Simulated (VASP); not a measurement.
# CrGe4Mo in VASP: further runs

CrGe4Mo is run at these levels: PBE; tasks: single point.

Everything below comes from runs of VASP 6.6.1. Logs are shortened: lines on timing, memory, paths and dates and some standing lists are left out, and cuts for length are marked.

**1. The cell of the first run**

It takes space group P4/mmm (No. 123, tetragonal). The conventional cell has a = 3.290 Å, b = 3.290 Å, c = 8.170 Å, α = 90.00°, β = 90.00°, γ = 90.00°. Cr (site symmetry 4/mmm) has 10 Ge at 2.65 to 2.73 Å and 4 Cr at 3.29 Å within 3.5 Å. Within 3.6 Å of Ge (site symmetry 4mm) lie 4 Mo at 2.69 Å and 9 Ge at 2.71 to 3.29 Å and 1 Cr at 2.73 Å. Ge (site symmetry 4mm) has 9 Ge at 2.55 to 3.29 Å and 4 Cr at 2.65 Å and 1 Mo at 2.81 Å within 3.4 Å. Within 3.6 Å of Mo (site symmetry 4/mmm) lie 10 Ge at 2.69 to 2.81 Å and 4 Mo at 3.29 Å.

**2. Single point, PBE**

The input, INCAR:

```
ALGO     = Normal         # electronic algorithm
EDIFF    = 1E-7           # SCF threshold, eV
ENCUT    = 520            # plane-wave cutoff, eV
GGA      = PE             # functional
ISIF     = 2              # what is computed and relaxed
ISMEAR   = 0              # smearing method
LASPH    = True           # aspherical terms in the spheres
LCHARG   = False          # write CHGCAR
LREAL    = False          # projectors in reciprocal space
LWAVE    = False          # write WAVECAR
NBANDS   = 50             # bands
NELM     = 100            # most SCF steps
PREC     = Accurate       # precision mode
SIGMA    = 0.1            # smearing width, eV
```

The input, KPOINTS:

```
k-points
0
Gamma
  6 6 2
```

The input, POSCAR:

```
CrGe4Mo
1.0
    3.2902351000      0.0000000000      0.0000000000
    0.0000000000      3.2902351000      0.0000000000
    0.0000000000      0.0000000000      8.1700603000
Cr Ge Mo
1 4 1
Direct
    0.0000000000      0.0000000000      0.0000000000
    0.0000000000      0.0000000000      0.6661190000
    0.5000000000      0.5000000000      0.1562800000
    0.0000000000      0.0000000000      0.3338810000
    0.5000000000      0.5000000000      0.8437200000
    0.5000000000      0.5000000000      0.5000000000
```

Potentials or basis: VASP PAW PBE potentials, release 64 (Cr_pv, Ge_d, Mo_sv).

Launch:

```
$ cat potpaw_PBE.64/Cr_pv/POTCAR potpaw_PBE.64/Ge_d/POTCAR potpaw_PBE.64/Mo_sv/POTCAR > POTCAR
$ mpirun -np 1 vasp_std > vasp.out
```

OUTCAR:

```text
EDIFF = 1E-7
   ENCUT = 520
   GGA = PE
   ISIF = 2
   ISMEAR = 0
   LASPH = True
   LREAL = False
   NELM = 100
   PREC = Accurate

 ion  position               nearest neighbor table
   1  0.000  0.000  0.000-   3 2.65   5 2.65   3 2.65   5 2.65   3 2.65   5 2.65   3 2.65   5 2.65
                             4 2.73   2 2.73
   2  0.000  0.000  0.666-   6 2.69   6 2.69   6 2.69   6 2.69   4 2.71   1 2.73   5 2.74   5 2.74
                             5 2.74   5 2.74
   3  0.500  0.500  0.156-   5 2.55   1 2.65   1 2.65   1 2.65   1 2.65   4 2.74   4 2.74   4 2.74
                             4 2.74   6 2.81
   4  0.000  0.000  0.334-   6 2.69   6 2.69   6 2.69   6 2.69   2 2.71   1 2.73   3 2.74   3 2.74
                             3 2.74   3 2.74
   5  0.500  0.500  0.844-   3 2.55   1 2.65   1 2.65   1 2.65   1 2.65   2 2.74   2 2.74   2 2.74
                             2 2.74   6 2.81
   6  0.500  0.500  0.500-   2 2.69   4 2.69   2 2.69   4 2.69   2 2.69   4 2.69   2 2.69   4 2.69
                             3 2.81   5 2.81

  LATTYP: Found a simple tetragonal cell.
 ALAT       =     3.2902351000
 C/A-ratio  =     2.4831235616

  Lattice vectors:

 A1 = (   3.2902351000,   0.0000000000,   0.0000000000)
 A2 = (   0.0000000000,   3.2902351000,   0.0000000000)
 A3 = (   0.0000000000,   0.0000000000,   8.1700603000)

Analysis of symmetry for initial positions (statically):
=====================================================================
 Subroutine PRICEL returns:
 Original cell was already a primitive cell.

 Routine SETGRP: Setting up the symmetry group for a
 simple tetragonal supercell.

 Subroutine GETGRP returns: Found 16 space group operations
 (whereof 16 operations were pure point group operations)
 out of a pool of 16 trial point group operations.

The static configuration has the point symmetry D_4h.

Analysis of symmetry for dynamics (positions and initial velocities):
=====================================================================
 Subroutine PRICEL returns:
 Original cell was already a primitive cell.

 Routine SETGRP: Setting up the symmetry group for a
 simple tetragonal supercell.

 Subroutine GETGRP returns: Found 16 space group operations
 (whereof 16 operations were pure point group operations)
 out of a pool of 16 trial point group operations.

The dynamic configuration has the point symmetry D_4h.

 Subroutine INISYM returns: Found 16 space group operations
 (whereof 16 operations are pure point group operations),
 and found     1 'primitive' translations

----------------------------------------------------------------------------------------

                                     Primitive cell

  volume of cell :      88.4462

  direct lattice vectors                    reciprocal lattice vectors
     3.290235100  0.000000000  0.000000000     0.303929649  0.000000000  0.000000000
     0.000000000  3.290235100  0.000000000     0.000000000  0.303929649  0.000000000
     0.000000000  0.000000000  8.170060300     0.000000000  0.000000000  0.122398117

  length of vectors
     3.290235100  3.290235100  8.170060300     0.303929649  0.303929649  0.122398117

  position of ions in fractional coordinates (direct lattice)
     0.000000000  0.000000000  0.000000000
     0.000000000  0.000000000  0.666119000
     0.500000000  0.500000000  0.156280000
     0.000000000  0.000000000  0.333881000
     0.500000000  0.500000000  0.843720000
     0.500000000  0.500000000  0.500000000

  ion indices of the primitive-cell ions
   primitive index   ion index
                 1           1
                 2           2
                 3           3
                 4           4
                 5           5
                 6           6

----------------------------------------------------------------------------------------

 KPOINTS: k-points

Automatic generation of k-mesh.
 Grid dimensions read from file:
 generate k-points for:    6    6    2

 Generating k-lattice:

[... 45 lines left out ...]
   AEXX    =    0.0000 exact exchange contribution
   IVDW    =     0    specifies the selected vdW correction
   LEPSILON=     F    determine dielectric tensor
   LRPA    =     F    only Hartree local field effects (RPA)
 non-spin polarized calculation
 Gauss-broadening in eV      SIGMA  =   0.10
  energy-cutoff  :      520.00
  volume of cell :       88.45
 maximum number of plane-waves:      2416
   NGX = 13   NGY = 13   NGZ = 31

 number of electron      82.0000018 magnetization

 Free energy of the ion-electron system (eV)
  ---------------------------------------------------
  ext. energy  EPLUGINS =         0.00000000
  ---------------------------------------------------
  free energy    TOTEN  =       -38.69310340 eV

  energy without entropy =      -38.67915485  energy(sigma->0) =      -38.68612912

 E-fermi :   9.7976     XC(G=0): -12.7324

 val. band max:        9.7830767373   @ k =   0.5000   0.0000   0.5000
 cond. band min:       9.8111218192   @ k =   0.1667   0.0000   0.0000
 fundamental gap:      0.0280450819
 Fermi energy:         9.7976270538

 k-point     1 :       0.0000    0.0000    0.0000
  band No.  band energies     occupation
      1     -50.9603      2.00000
      2     -33.1255      2.00000
      3     -33.1255      2.00000
      4     -32.9780      2.00000
      5     -25.1121      2.00000
      6     -25.0184      2.00000
[... 42 lines left out ...]
     49      14.0010      0.00000
     50      14.0010      0.00000

 k-point     2 :       0.1667    0.0000    0.0000
  band No.  band energies     occupation
      1     -50.9573      2.00000
      2     -33.1350      2.00000
      3     -33.1246      2.00000
      4     -32.9770      2.00000
      5     -25.1064      2.00000
      6     -25.0654      2.00000
[... 42 lines left out ...]
     49      14.6277      0.00000
     50      14.6862      0.00000

 k-point     3 :       0.3333    0.0000    0.0000
  band No.  band energies     occupation
      1     -50.9511      2.00000
      2     -33.1542      2.00000
      3     -33.1229      2.00000
      4     -32.9749      2.00000
      5     -25.1581      2.00000
      6     -25.0949      2.00000
[... 890 lines left out ...]
     49      13.1779      0.00000
     50      14.1617      0.00000

 k-point    20 :       0.5000    0.5000    0.5000
  band No.  band energies     occupation
      1     -50.9362      2.00000
      2     -33.1590      2.00000
      3     -33.1590      2.00000
      4     -32.9705      2.00000
      5     -25.1779      2.00000
      6     -25.1779      2.00000
[... 42 lines left out ...]
     49      13.0530      0.00000
     50      14.0124      0.00000

------------------------ aborting loop because EDIFF is reached ----------------------------------------

  FORCE on cell =-STRESS in cart. coord.  units (eV):
  Direction    XX          YY          ZZ          XY          YZ          ZX
  --------------------------------------------------------------------------------------
  -------------------------------------------------------------------------------------
  Total        0.0509213      0.0509213      0.4012834      0.0000000     -0.0000000     -0.0000000
  in kB        0.9224244      0.9224244      7.2691343      0.0000000     -0.0000000     -0.0000000
  external PRESSURE =       3.0379943 kB  Pullay stress =       0.0000000 kB

 VOLUME and BASIS-vectors are now :
 -----------------------------------------------------------------------------
  energy-cutoff  :      520.00
  volume of cell :       88.45
      direct lattice vectors                 reciprocal lattice vectors
     3.290235100  0.000000000  0.000000000     0.303929649  0.000000000  0.000000000
     0.000000000  3.290235100  0.000000000     0.000000000  0.303929649  0.000000000
     0.000000000  0.000000000  8.170060300     0.000000000  0.000000000  0.122398117

 POSITION                                       TOTAL-FORCE (eV/Angst)
 -----------------------------------------------------------------------------------
      0.00000      0.00000      0.00000         0.000000      0.000000     -0.000000
      0.00000      0.00000      5.44223         0.000000      0.000000      0.034090
      1.64512      1.64512      1.27682        -0.000000     -0.000000      0.022424
      0.00000      0.00000      2.72783         0.000000      0.000000     -0.034090
      1.64512      1.64512      6.89324         0.000000     -0.000000     -0.022424
      1.64512      1.64512      4.08503         0.000000      0.000000     -0.000000
 -----------------------------------------------------------------------------------
    total drift:                                0.000000     -0.000000      0.000000

  FREE ENERGIE OF THE ION-ELECTRON SYSTEM (eV)
  ---------------------------------------------------
  free  energy   TOTEN  =       -38.6931033972 eV

  energy  without entropy=      -38.6791548489  energy(sigma->0) =      -38.68612912
```

It took 90 s on 1 thread of Intel Xeon Platinum 8259CL at 2.50GHz (Skylake/Cascade Lake), shared host; peak memory 0.23 GiB.

Results:

- Free energy: -38.6931 eV
- Pressure: 0.3 GPa
- Largest force: 0.034 eV/Å
- Band gap on the k mesh: zero (bands 41 and 42 overlap by 0.74 eV)

Forces in eV/Å, atoms in the order of the input:
```
Cr   0.000  0.000  0.000
Ge   0.000  0.000  0.034
Ge   0.000  0.000  0.022
Ge   0.000  0.000 -0.034
Ge   0.000  0.000 -0.022
Mo   0.000  0.000  0.000
```

Levels at points of the mesh, in eV from the Fermi level:
```
           k point  band 38  band 39  band 40  band 41  band 42  band 43  band 44  band 45
(0.00, 0.00, 0.00)    -0.32    -0.32    -0.23    -0.23     0.07     0.61     2.55     2.84
(0.50, 0.00, 0.00)    -1.67    -1.51    -0.15    -0.12     0.81     1.89     1.89     2.62
(0.50, 0.50, 0.00)    -2.09    -2.09    -1.27    -1.27     0.81     1.19     1.64     2.08
(0.00, 0.00, 0.50)    -1.21    -1.21     0.07     0.61     0.89     1.27     1.52     1.52
(0.50, 0.00, 0.50)    -1.56    -1.46    -0.08    -0.01     0.85     1.68     2.30     2.42
(0.50, 0.50, 0.50)    -2.20    -2.20    -1.31    -1.31    -0.12     0.19     0.81     2.08
```

Caveat: the k points lie up to 0.38 Å⁻¹ apart, too coarse for converged energies and pressures of a metal; the run has no spin polarisation. Spin polarisation is off, so any magnetic state and its effect on volume and gap are missing.

[end of part 1 of 2]

The gap in the log of VASP goes by the Fermi energy; the results here count the filled bands.